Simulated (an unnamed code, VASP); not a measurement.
**ScAl in VASP and in the unnamed code**

The input INCAR:

```
ALGO = Fast
EDIFF = 1E-7
ENCUT = 520
GGA = PS
ISIF = 2
ISMEAR = 0
LASPH = True
LCHARG = True
LELF = True
LREAL = False
LVHAR = True
LWAVE = False
NBANDS = 22
NELM = 100
PREC = Accurate
SIGMA = 0.15
```

KPOINTS

```
k-points
0
Gamma
  16 16 12
```

The input POSCAR:

```
ScAl
1.0
    1.6453573193     -5.3433755587      0.0000000000
    1.6453573193      5.3433755587      0.0000000000
    0.0000000000      0.0000000000      4.3368114847
Sc Al
2 2
Direct
    0.8372590791      0.1627409209      0.2500000000
    0.1627409209      0.8372590791      0.7500000000
    0.5696044066      0.4303955934      0.2500000000
    0.4303955934      0.5696044066      0.7500000000
```

Input for the unnamed code:

```yaml
crystal:
  lattice:
    - [1.6453573193, -5.3433755587, 0.0]
    - [1.6453573193, 5.3433755587, 0.0]
    - [0.0, 0.0, 4.3368114847]
  atoms:
    - { symbol: Sc, position: [0.8372590791, 0.1627409209, 0.25] }
    - { symbol: Sc, position: [0.1627409209, 0.8372590791, 0.75] }
    - { symbol: Al, position: [0.5696044066, 0.4303955934, 0.25] }
    - { symbol: Al, position: [0.4303955934, 0.5696044066, 0.75] }
basis:
  ecutwfc: 420
kpoints:
  mp_grid: { grid: [16, 16, 12] }
hamiltonian:
  xc: pbesol
scf:
  occupations: { method: gaussian, width: 0.15 }
output:
  forces: true
  stress: true
  eigenvalues: true
```

Change from the starting cell: strain -0.0300 x Voigt [0, 1, 0, 0, 0, 0], atoms carried along.

Alike in both runs: task single point; functional PBEsol; k mesh 16 × 16 × 12; occupations gaussian, width 0.15 eV; no spin polarisation.

```csv
,VASP,unnamed code
version,VASP 6.6.1,unnamed code
potentials or method,"VASP PAW PBE potentials, release 64 (Sc_sv, Al)","scalar-relativistic, plane waves, PAW"
plane-wave cutoff (eV),520,420
valence electrons in the cell,28,28
```

The unnamed code gave:

```
gap on the k mesh at the Fermi level (eV)                     : none
pressure (GPa)                                                : 2.8
traceless stress, the component that is largest in VASP (GPa) : 3.29
rms of the force components (eV/Å)                            : 0.045
```

Problem. What did VASP give for the same quantities?

Solution. gap on the k mesh at the Fermi level (eV): none; pressure (GPa): 2.9; traceless stress, the component that is largest in VASP (GPa): 3.31; rms of the force components (eV/Å): 0.043.

VASP's potentials were made for PBE, not for PBEsol. Atom by atom the forces differ by 0.002 eV/Å (rms over components). A gap of «none» marks a metal or a gap that the smearing closes.

How long it took:

- unnamed code: 64 s of wall time on 1 thread of an Intel Xeon at 2.5 GHz (Skylake/Cascade Lake), started by `dft run input.yaml --threads 1 --pin off --max-ram 2560MiB --backend cpu --events-out ev --progress --plain --runs-dir out`.

Each run was timed once on a host shared with other jobs, which can slow it. A run may also have computed things that aren't shown. The unnamed code was a development build.
